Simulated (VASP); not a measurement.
# CdSb2C (P3m1) in VASP: settings compared, part 3 of 3

VASP 6.6.1. Earlier steps stand in the parts before.

### Step 4. Single point, r2SCAN

This run uses another cell than the first one, of 24.11 Å³/atom.

File POSCAR:

```
CdSb2C
1.0
    3.8836111704      0.0000000000      0.0000000000
   -1.9418055852      3.3633059320      0.0000000000
    0.0000000000      0.0000000000      7.3834847193
Cd C Sb
1 1 2
Direct
    0.3333333333      0.6666666667      0.0322846897
    0.6666666667      0.3333333333      0.5058247427
    0.3333333333      0.6666666667      0.4101986063
    0.6666666667      0.3333333333      0.8016919613
```

File INCAR.step1:

```
SYSTEM = CdSb2C
PREC = Accurate ; ENCUT = 520
ISMEAR = -1 ; SIGMA = 0.02
LREAL = .FALSE. ; LASPH = .TRUE.
NELM = 100 ; NBANDS = 21
GGA = PE ; ALGO = Normal
EDIFF = 1E-4 ; LWAVE = .TRUE.
LCHARG = .FALSE.
```

File INCAR.step2:

```
SYSTEM = CdSb2C
PREC = Accurate ; ENCUT = 520
EDIFF = 1E-7 ; ISMEAR = -1
SIGMA = 0.02 ; LREAL = .FALSE.
LASPH = .TRUE. ; NELM = 100
ALGO = Normal ; ISIF = 2
LWAVE = .FALSE. ; LCHARG = .FALSE.
METAGGA = R2SCAN ; LMIXTAU = .TRUE.
NBANDS = 21 ; ISTART = 1
```

File KPOINTS:

```
Automatic mesh
0
G
  12 12 4
  0 0 0
```

Potentials or basis: VASP PAW PBE potentials, release 64 (Cd, C, Sb).

Command:

```bash
> cat potpaw_PBE.64/Cd/POTCAR potpaw_PBE.64/C/POTCAR potpaw_PBE.64/Sb/POTCAR > POTCAR
> cp INCAR.step1 INCAR
> mpirun -np 1 vasp_std > vasp.out
> cp INCAR.step2 INCAR
> mpirun -np 1 vasp_std > vasp.out
```

OUTCAR:

```text
SYSTEM = CdSb2C
   PREC = Accurate
   ENCUT = 520
   EDIFF = 1E-7
   ISMEAR = -1
   LREAL = .FALSE.
   LASPH = .TRUE.
   NELM = 100
   ISIF = 2
   METAGGA = R2SCAN
   ISTART = 1

 ion  position               nearest neighbor table
   1  0.333  0.667  0.032-   3 2.79   4 2.82   4 2.82   4 2.82
   2  0.667  0.333  0.506-   4 2.18   3 2.35   3 2.35   3 2.35
   3  0.333  0.667  0.410-   2 2.35   2 2.35   2 2.35   1 2.79   4 3.66   4 3.66   4 3.66
   4  0.667  0.333  0.802-   2 2.18   1 2.82   1 2.82   1 2.82   3 3.66   3 3.66   3 3.66

  LATTYP: Found a hexagonal cell.
 ALAT       =     3.8836111704
 C/A-ratio  =     1.9011905145

  Lattice vectors:

 A1 = (   3.8836111704,   0.0000000000,   0.0000000000)
 A2 = (  -1.9418055852,   3.3633059320,   0.0000000000)
 A3 = (   0.0000000000,   0.0000000000,   7.3834847193)

Analysis of symmetry for initial positions (statically):
=====================================================================
 Subroutine PRICEL returns:
 Original cell was already a primitive cell.

 Routine SETGRP: Setting up the symmetry group for a
 hexagonal supercell.

 Subroutine GETGRP returns: Found  6 space group operations
 (whereof  6 operations were pure point group operations)
 out of a pool of 24 trial point group operations.

The static configuration has the point symmetry C_3v.

Analysis of symmetry for dynamics (positions and initial velocities):
=====================================================================
 Subroutine PRICEL returns:
 Original cell was already a primitive cell.

 Routine SETGRP: Setting up the symmetry group for a
 hexagonal supercell.

 Subroutine GETGRP returns: Found  6 space group operations
 (whereof  6 operations were pure point group operations)
 out of a pool of 24 trial point group operations.

The dynamic configuration has the point symmetry C_3v.

 Subroutine INISYM returns: Found  6 space group operations
 (whereof  6 operations are pure point group operations),
 and found     1 'primitive' translations
[... 117 lines left out ...]
   IMIX   =      4    mixing-type and parameters
     AMIX     =   0.40;   BMIX     =  1.00
     AMIX_MAG =   1.60;   BMIX_MAG =  1.00
  volume/ion in A,a.u.               =      24.11       162.70
  Fermi-wavevector in a.u.,A,eV,Ry     =   1.057576  1.998528 15.217658  1.118466
  Thomas-Fermi vector in A             =   2.192854
   LORBIT       =      0    0 simple, 1 ext, 2 COOP (PROOUT), +10 PAW based schemes
   METAGGA = R2SCAN    functional components
   LHFCALC =     F    Hartree Fock is set to
   AEXX    =    0.0000 exact exchange contribution
   IVDW    =     0    specifies the selected vdW correction
   LEPSILON=     F    determine dielectric tensor
   LRPA    =     F    only Hartree local field effects (RPA)
 non-spin polarized calculation
  energy-cutoff  :      520.00
  volume of cell :       96.44
 maximum number of plane-waves:      2625
 NGX is ok and might be reduce to    30
   NGX = 15   NGY = 15   NGZ = 27

 number of electron      26.0000001 magnetization

 Free energy of the ion-electron system (eV)
  ---------------------------------------------------
  ext. energy  EPLUGINS =         0.00000000
  ---------------------------------------------------
  free energy    TOTEN  =       -77.81201974 eV

  energy without entropy =      -77.80902029  energy(sigma->0) =      -77.81052002

 E-fermi :   5.5690     XC(G=0): -10.1810

 val. band max:        5.5613603437   @ k =   0.2500  -0.0000   0.2500
 cond. band min:       5.5801646860   @ k =   0.0833   0.0833   0.5000
 fundamental gap:      0.0188043423
 Fermi energy:         5.5690040559

 k-point     1 :       0.0000    0.0000    0.0000
  band No.  band energies     occupation
      1      -9.1461      2.00000
      2      -5.5190      2.00000
      3      -4.1836      2.00000
      4      -4.1258      2.00000
      5      -4.1258      2.00000
      6      -3.9726      2.00000
[... 565 lines left out ...]
     20      12.3190      0.00000
     21      12.5275      0.00000

 [... further k-points ...]

------------------------ aborting loop because EDIFF is reached ----------------------------------------

  FORCE on cell =-STRESS in cart. coord.  units (eV):
  Direction    XX          YY          ZZ          XY          YZ          ZX
  --------------------------------------------------------------------------------------
  -------------------------------------------------------------------------------------
  Total        0.0588003      0.0588003      0.1722799      0.0000000      0.0000000      0.0000000
  in kB        0.9768464      0.9768464      2.8620788      0.0000000      0.0000000      0.0000000
  external PRESSURE =       1.6052572 kB  Pullay stress =       0.0000000 kB

 VOLUME and BASIS-vectors are now :
 -----------------------------------------------------------------------------
  energy-cutoff  :      520.00
  volume of cell :       96.44
      direct lattice vectors                 reciprocal lattice vectors
     3.883611170  0.000000000  0.000000000     0.257492307  0.148663253  0.000000000
    -1.941805585  3.363305932  0.000000000     0.000000000  0.297326506  0.000000000
     0.000000000  0.000000000  7.383484719     0.000000000  0.000000000  0.135437404

 POSITION                                       TOTAL-FORCE (eV/Angst)
 -----------------------------------------------------------------------------------
     -0.00000      2.24220      0.23837         0.000000     -0.000000     -0.001105
      1.94181      1.12110      3.73475         0.000000     -0.000000     -0.056920
     -0.00000      2.24220      3.02870        -0.000000     -0.000000      0.001032
      1.94181      1.12110      5.91928        -0.000000      0.000000      0.056993
 -----------------------------------------------------------------------------------
    total drift:                               -0.000001      0.000000      0.002311

  FREE ENERGIE OF THE ION-ELECTRON SYSTEM (eV)
  ---------------------------------------------------
  free  energy   TOTEN  =       -77.8120197449 eV

  energy  without entropy=      -77.8090202883  energy(sigma->0) =      -77.81052002
```

OSZICAR.step1:

```text
N       E                     dE             d eps       ncg     rms          rms(c)
DAV:   1     0.148392436736E+03    0.14839E+03   -0.11095E+04  2898   0.107E+03
DAV:   2    -0.634233924477E+01   -0.15473E+03   -0.15012E+03  3296   0.245E+02
DAV:   3    -0.162908489975E+02   -0.99485E+01   -0.97469E+01  3640   0.612E+01
DAV:   4    -0.164466940491E+02   -0.15585E+00   -0.15560E+00  3203   0.741E+00
DAV:   5    -0.164483295102E+02   -0.16355E-02   -0.16354E-02  3493   0.864E-01    0.833E+00
DAV:   6    -0.150952606442E+02    0.13531E+01   -0.18805E+01  4078   0.218E+01    0.649E+00
DAV:   7    -0.146892468440E+02    0.40601E+00   -0.26995E+00  3221   0.757E+00    0.329E+00
DAV:   8    -0.146872110890E+02    0.20358E-02   -0.37361E-01  3151   0.292E+00    0.129E+00
DAV:   9    -0.146801104374E+02    0.71007E-02   -0.41929E-02  3270   0.102E+00    0.303E-01
DAV:  10    -0.146801702539E+02   -0.59817E-04   -0.81429E-03  3283   0.504E-01    0.124E-01
DAV:  11    -0.146799985591E+02    0.17169E-03   -0.15273E-03  3445   0.189E-01    0.699E-02
DAV:  12    -0.146800216674E+02   -0.23108E-04   -0.31854E-04  2975   0.910E-02
   1 F= -.14680022E+02 E0= -.14678234E+02  d E =-.357608E-02
```

Wall time 3.9 min (1 thread of Intel Xeon 6975P-C (Granite Rapids), shared host); peak memory 0.32 GiB.

Results:

```
Free energy            : -77.8120 eV
Pressure               : 0.2 GPa
Largest force          : 0.057 eV/Å
Band gap on the k mesh : zero (bands 13 and 14 overlap by 1.87 eV)
```

Forces in eV/Å, atoms in the order of the input:
```
Cd   0.000  0.000 -0.001
C    0.000  0.000 -0.057
Sb   0.000  0.000  0.001
Sb   0.000  0.000  0.057
```

Levels at points of the mesh, in eV from the Fermi level:
```
           k point  band 11  band 12  band 13  band 14  band 15  band 16
(0.00, 0.00, 0.00)    -2.72    -1.77     0.78     1.75     1.75     2.56
(0.50, 0.00, 0.00)    -4.34    -3.33    -0.36     0.11     1.76     2.83
(0.00, 0.00, 0.50)    -2.98    -1.72     1.44     1.44     2.17     2.92
(0.50, 0.00, 0.50)    -4.14    -2.55    -0.63    -0.21     0.70     1.68
```

Caveat: the PAW data sets were made with another functional, which shifts forces and pressure a little; spin-orbit coupling is left out, which moves the levels of the heavy elements.

### Step 5. Single point, PBE

This run uses another cell than the first one, of 24.11 Å³/atom.

File INCAR:

```
PREC     = Accurate       # precision mode
ENCUT    = 520            # plane-wave cutoff, eV
EDIFF    = 1E-6           # SCF threshold, eV
ISMEAR   = -1             # smearing method
SIGMA    = 0.02           # smearing width, eV
LREAL    = False          # projectors in reciprocal space
LASPH    = True           # aspherical terms in the spheres
NELM     = 100            # most SCF steps
ALGO     = Normal         # electronic algorithm
ISIF     = 2              # what is computed and relaxed
LWAVE    = False          # write WAVECAR
LCHARG   = False          # write CHGCAR
GGA      = PE             # functional
NBANDS   = 21             # bands
```

File KPOINTS:

```
regular mesh
0
Gamma
  12 12 4
```

POSCAR is that of step 4.

Command:

```bash
> cat potpaw_PBE.64/Cd/POTCAR potpaw_PBE.64/C/POTCAR potpaw_PBE.64/Sb/POTCAR > POTCAR
> mpirun -np 1 vasp_std > vasp.out
```

Wall time 62 s (1 thread of Intel Xeon 6975P-C (Granite Rapids), shared host); peak memory 0.31 GiB.

The run converged. Its results:

```
Free energy            : -14.6800 eV
Pressure               : 1.6 GPa
Largest force          : 0.168 eV/Å
Band gap on the k mesh : zero (bands 13 and 14 overlap by 1.75 eV)
```

Forces in eV/Å, atoms in the order of the input:
```
Cd   0.000  0.000  0.137
C    0.000  0.000 -0.168
Sb   0.000  0.000  0.122
Sb   0.000  0.000 -0.091
```

Stress tensor (GPa, compression positive):
```
1.09 0.00 0.00
0.00 1.09 0.00
0.00 0.00 2.51
```

Levels at points of the mesh, in eV from the Fermi level:
```
           k point  band 10  band 11  band 12  band 13  band 14  band 15  band 16  band 17
(0.00, 0.00, 0.00)    -2.78    -2.63    -1.63     0.66     1.71     1.71     2.48     2.48
(0.50, 0.00, 0.00)    -4.58    -4.05    -3.14    -0.37     0.16     1.58     2.60     3.39
(0.00, 0.00, 0.50)    -2.76    -2.76    -1.67     1.42     1.42     2.00     2.82     2.82
(0.50, 0.00, 0.50)    -3.99    -3.89    -2.36    -0.62    -0.15     0.53     1.49     3.70
```

Caveat: spin-orbit coupling is left out, which moves the levels of the heavy elements.

### Step 6. Single point, r2SCAN

This run uses another cell than the first one, of 24.11 Å³/atom.

POSCAR is that of step 5.

File INCAR.step1:

```
ALGO = Normal ; EDIFF = 1E-4
ENCUT = 520 ; GGA = PE
ISMEAR = -1 ; LASPH = T
LCHARG = F ; LREAL = F
LWAVE = T ; NBANDS = 21
NELM = 100 ; PREC = Accurate
SIGMA = 0.02
```

File INCAR.step2:

```
ALGO = Normal ; EDIFF = 1E-6
ENCUT = 520 ; ISIF = 2
ISMEAR = -1 ; ISTART = 1
LASPH = T ; LCHARG = T
LELF = T ; LMIXTAU = T
LREAL = F ; LVHAR = T
LWAVE = F ; METAGGA = R2SCAN
NBANDS = 21 ; NELM = 100
PREC = Accurate ; SIGMA = 0.02
```

File KPOINTS:

```
k-points
0
Gamma
  12 12 4
```

Potentials or basis: VASP PAW PBE potentials, release 64 (Cd, C, Sb).

Command:

```bash
> cat potpaw_PBE.64/Cd/POTCAR potpaw_PBE.64/C/POTCAR potpaw_PBE.64/Sb/POTCAR > POTCAR
> cp INCAR.step1 INCAR
> mpirun -np 1 vasp_std > vasp.out
> cp INCAR.step2 INCAR
> mpirun -np 1 vasp_std > vasp.out
```

OUTCAR:

```text
EDIFF = 1E-6
   ENCUT = 520
   ISIF = 2
   ISMEAR = -1
   ISTART = 1
   LASPH = T
   LREAL = F
   METAGGA = R2SCAN
   NELM = 100
   PREC = Accurate

 ion  position               nearest neighbor table
   1  0.333  0.667  0.032-   3 2.79   4 2.82   4 2.82   4 2.82
   2  0.667  0.333  0.506-   4 2.18   3 2.35   3 2.35   3 2.35
   3  0.333  0.667  0.410-   2 2.35   2 2.35   2 2.35   1 2.79   4 3.66   4 3.66   4 3.66
   4  0.667  0.333  0.802-   2 2.18   1 2.82   1 2.82   1 2.82   3 3.66   3 3.66   3 3.66

  LATTYP: Found a hexagonal cell.
 ALAT       =     3.8836111704
 C/A-ratio  =     1.9011905145

  Lattice vectors:

 A1 = (   3.8836111704,   0.0000000000,   0.0000000000)
 A2 = (  -1.9418055852,   3.3633059320,   0.0000000000)
 A3 = (   0.0000000000,   0.0000000000,   7.3834847193)

Analysis of symmetry for initial positions (statically):
=====================================================================
 Subroutine PRICEL returns:
 Original cell was already a primitive cell.

 Routine SETGRP: Setting up the symmetry group for a
 hexagonal supercell.

 Subroutine GETGRP returns: Found  6 space group operations
 (whereof  6 operations were pure point group operations)
 out of a pool of 24 trial point group operations.

The static configuration has the point symmetry C_3v.

Analysis of symmetry for dynamics (positions and initial velocities):
=====================================================================
 Subroutine PRICEL returns:
 Original cell was already a primitive cell.

 Routine SETGRP: Setting up the symmetry group for a
 hexagonal supercell.

 Subroutine GETGRP returns: Found  6 space group operations
 (whereof  6 operations were pure point group operations)
 out of a pool of 24 trial point group operations.
[... 119 lines left out ...]
   EFERMI =   0.00;   METHOD = LEGACY
   ISMEAR =    -1;   SIGMA  =   0.02  broadening in eV -4-tet -1-fermi 0-gaus
   EFERMI_NEDOS =   21; number of points for ismear=-14 and -15
   IALGO  =     38    algorithm
   IMIX   =      4    mixing-type and parameters
     AMIX     =   0.40;   BMIX     =  1.00
     AMIX_MAG =   1.60;   BMIX_MAG =  1.00
  volume/ion in A,a.u.               =      24.11       162.70
  Fermi-wavevector in a.u.,A,eV,Ry     =   1.057576  1.998528 15.217658  1.118466
  Thomas-Fermi vector in A             =   2.192854
   LORBIT       =      0    0 simple, 1 ext, 2 COOP (PROOUT), +10 PAW based schemes
   METAGGA = R2SCAN    functional components
   LHFCALC =     F    Hartree Fock is set to
   AEXX    =    0.0000 exact exchange contribution
   IVDW    =     0    specifies the selected vdW correction
   LEPSILON=     F    determine dielectric tensor
   LRPA    =     F    only Hartree local field effects (RPA)
 non-spin polarized calculation
  energy-cutoff  :      520.00
  volume of cell :       96.44
 maximum number of plane-waves:      2625
 NGX is ok and might be reduce to    30
   NGX = 15   NGY = 15   NGZ = 27

 number of electron      26.0000001 magnetization

 Free energy of the ion-electron system (eV)
  ---------------------------------------------------
  ext. energy  EPLUGINS =         0.00000000
  ---------------------------------------------------
  free energy    TOTEN  =       -77.81201974 eV

  energy without entropy =      -77.80902035  energy(sigma->0) =      -77.81052005

 E-fermi :   5.5690     XC(G=0): -10.1810

 val. band max:        5.5613910317   @ k =   0.2500  -0.0000   0.2500
 cond. band min:       5.5801694110   @ k =   0.0833   0.0833   0.5000
 fundamental gap:      0.0187783794
 Fermi energy:         5.5690136862

 k-point     1 :       0.0000    0.0000    0.0000
  band No.  band energies     occupation
      1      -9.1461      2.00000
      2      -5.5190      2.00000
      3      -4.1836      2.00000
      4      -4.1259      2.00000
      5      -4.1259      2.00000
      6      -3.9726      2.00000
[... 565 lines left out ...]
     20      12.3190      0.00000
     21      12.5275      0.00000

 [... further k-points ...]

------------------------ aborting loop because EDIFF is reached ----------------------------------------

  FORCE on cell =-STRESS in cart. coord.  units (eV):
  Direction    XX          YY          ZZ          XY          YZ          ZX
  --------------------------------------------------------------------------------------
  -------------------------------------------------------------------------------------
  Total        0.0591203      0.0591203      0.1727721      0.0000000      0.0000000      0.0000000
  in kB        0.9821640      0.9821640      2.8702562      0.0000000      0.0000000      0.0000000
  external PRESSURE =       1.6115281 kB  Pullay stress =       0.0000000 kB

 VOLUME and BASIS-vectors are now :
 -----------------------------------------------------------------------------
  energy-cutoff  :      520.00
  volume of cell :       96.44
      direct lattice vectors                 reciprocal lattice vectors
     3.883611170  0.000000000  0.000000000     0.257492307  0.148663253  0.000000000
    -1.941805585  3.363305932  0.000000000     0.000000000  0.297326506  0.000000000
     0.000000000  0.000000000  7.383484719     0.000000000  0.000000000  0.135437404

 POSITION                                       TOTAL-FORCE (eV/Angst)
 -----------------------------------------------------------------------------------
     -0.00000      2.24220      0.23837        -0.000000      0.000000     -0.001116
      1.94181      1.12110      3.73475         0.000000     -0.000000     -0.056947
     -0.00000      2.24220      3.02870        -0.000000     -0.000000      0.001078
      1.94181      1.12110      5.91928         0.000000     -0.000000      0.056986
 -----------------------------------------------------------------------------------
    total drift:                               -0.000001      0.000000      0.002200

  FREE ENERGIE OF THE ION-ELECTRON SYSTEM (eV)
  ---------------------------------------------------
  free  energy   TOTEN  =       -77.8120197392 eV

  energy  without entropy=      -77.8090203509  energy(sigma->0) =      -77.81052005
```

Run time: 3.7 min. Hardware: 1 thread of Intel Xeon 6975P-C (Granite Rapids), shared host; peak memory 0.33 GiB.

What came out:

* Free energy: -77.8120 eV
* Pressure: 0.2 GPa
* Largest force: 0.057 eV/Å
* Band gap on the k mesh: zero (bands 13 and 14 overlap by 1.87 eV)

Forces in eV/Å, atoms in the order of the input:
```
Cd   0.000  0.000 -0.001
C    0.000  0.000 -0.057
Sb   0.000  0.000  0.001
Sb   0.000  0.000  0.057
```

Caveat: the PAW data sets were made with another functional, which shifts forces and pressure a little; spin-orbit coupling is left out, which moves the levels of the heavy elements.

### Step 7. Overview

| task | level | cell | k mesh | cutoff (eV) | gap on the mesh (eV) | pressure (GPa) | largest force (eV/Å) |
| --- | --- | --- | --- | --- | --- | --- | --- |
| single point | PBE | a = 3.929, b = 3.929, c = 7.391 Å, angles 90.0, 90.0, 120.0°, 4 atoms, atomic positions A | 6 × 6 × 4 | 520 | none | 0.1 | 0.04 |
| relaxation of cell and atoms | PBE | relaxed from a = 4.003, b = 4.003, c = 6.537 Å, angles 90.0, 90.0, 120.0°, 4 atoms, atomic positions B | 6 × 6 × 4 | 600 | none | 0.0 | - |
| single point | r2SCAN | a = 3.884, b = 3.884, c = 7.383 Å, angles 90.0, 90.0, 120.0°, 4 atoms, atomic positions C | 12 × 12 × 4 | 520 | none | 0.2 | 0.06 |
| single point | PBE | a = 3.884, b = 3.884, c = 7.383 Å, angles 90.0, 90.0, 120.0°, 4 atoms, atomic positions C | 12 × 12 × 4 | 520 | none | 1.6 | 0.17 |

Alike in all rows: potentials or basis VASP PAW PBE potentials, release 64 (Cd, C, Sb); no spin polarisation; smearing fermi-dirac 0.02 eV.

Caveats: spin-orbit coupling is left out, which moves the levels of the heavy elements; the PAW data sets were made with another functional, which shifts forces and pressure a little (at least some runs).

Total energies depend on the potentials used, so only differences within one code and one set of settings carry meaning.
